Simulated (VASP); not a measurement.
ZrH3:

```
Zr H
1.0
     3.41000    0.00000    0.00000
     0.00000    3.41000    0.00000
     0.00000    0.00000    3.41000
Zr H
1 3
Direct
  0.00000 0.00000 0.00000
  0.50000 0.00000 0.00000
  0.00000 0.00000 0.50000
  0.00000 0.50000 0.00000
```

```yaml
Program: VASP 6.6.1
Task: relaxation of cell and atoms
Functional: LDA
Potentials_or_basis: VASP PAW LDA potentials, release 64 (Zr_sv, H)
Cutoff: 500 eV
k_mesh: 13 × 13 × 13
Occupations: fermi-dirac, width 0.05 eV
Spin: no spin polarisation
```

At the start: pressure 38.3 GPa; volume 9.91 Å³/atom.

Task: How do energy, volume and symmetry change on relaxing?

Result: Over 3 steps the energy falls by 368.3 meV/atom and the volume is 13.91 Å³/atom (+40.4 %); space group Pm-3m (No. 221, to 0.1 Å) before and after.

Step by step:
```tsv
step	energy change (eV)	largest force (eV/Å)	pressure (GPa)	volume (Å³)
1	0.0000	0.0000	38.34	39.65
2	-1.4718	0.0000	0.74	54.88
3	-1.4732	0.0000	-0.16	55.66
```

Final structure:
```
Zr H
1.0
     3.81804    0.00000    0.00000
     0.00000    3.81804    0.00000
     0.00000    0.00000    3.81804
Zr H
1 3
Direct
  0.00000 0.00000 0.00000
  0.50000 0.00000 0.00000
  0.00000 0.00000 0.50000
  0.00000 0.50000 0.00000
```

Caveat: the volume moved by over 15 % at a fixed basis, so the end points are rough; an odd number of electrons without spin polarisation forces a metal; a magnetic or distorted state may lie lower.

Time and hardware: the LDA cell relaxation behind this (4 atoms in its input) took 81 s of wall time on one MPI rank of Intel Xeon 8481C. The command was `mpirun -np 1 vasp_std > vasp.out`. The host was shared with other jobs, which can slow a run.
